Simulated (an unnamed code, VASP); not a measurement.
**Bi: VASP beside the unnamed code**

```
Bi
1.0
     2.33706    1.34930    3.74020
    -2.33706    1.34930    3.74020
     0.00000   -2.69861    3.74020
Bi
2
Cartesian
  0.0000 0.0000 2.6244
  0.0000 0.0000 8.5962
```

Alike in both runs: task single point; functional PBE; k mesh 12 × 12 × 12; occupations gaussian, width 0.15 eV; no spin polarisation.

|  | VASP | unnamed code |
| --- | --- | --- |
| version | VASP 6.6.1 | unnamed code |
| potentials or method | VASP PAW PBE potentials, release 64 (Bi_d) | scalar-relativistic, plane waves, PAW |
| plane-wave cutoff (eV) | 520 | 420 |
| valence electrons in the cell | 30 | 30 |

The unnamed code gave:

```
gap on the k mesh at the Fermi level (eV)                     : none
pressure (GPa)                                                : 1.3
traceless stress, the component that is largest in VASP (GPa) : 1.50
rms of the force components (eV/Å)                            : 0.158
```

Problem. Estimate VASP's values.

Solution. gap on the k mesh at the Fermi level (eV): none; pressure (GPa): 1.3; traceless stress, the component that is largest in VASP (GPa): 1.49; rms of the force components (eV/Å): 0.162.

Atom by atom the forces differ by 0.004 eV/Å (rms over components). A gap of «none» marks a metal or a gap that the smearing closes. The functional is the same, so the differences come from potentials, cutoffs and numerics.

Neither program's run includes spin-orbit coupling.

How long it took:

- unnamed code: 15 s of wall time on 1 thread of an Arm Neoverse V2, started by `dft run input.yaml --threads 1 --pin off --max-ram 2560MiB --backend cpu --events-out ev --progress --plain --runs-dir out`.

Each run was timed once on a shared host, so it is rough. A time includes anything else that the run computed. The unnamed code was a development build. These times show the scale of the cost.
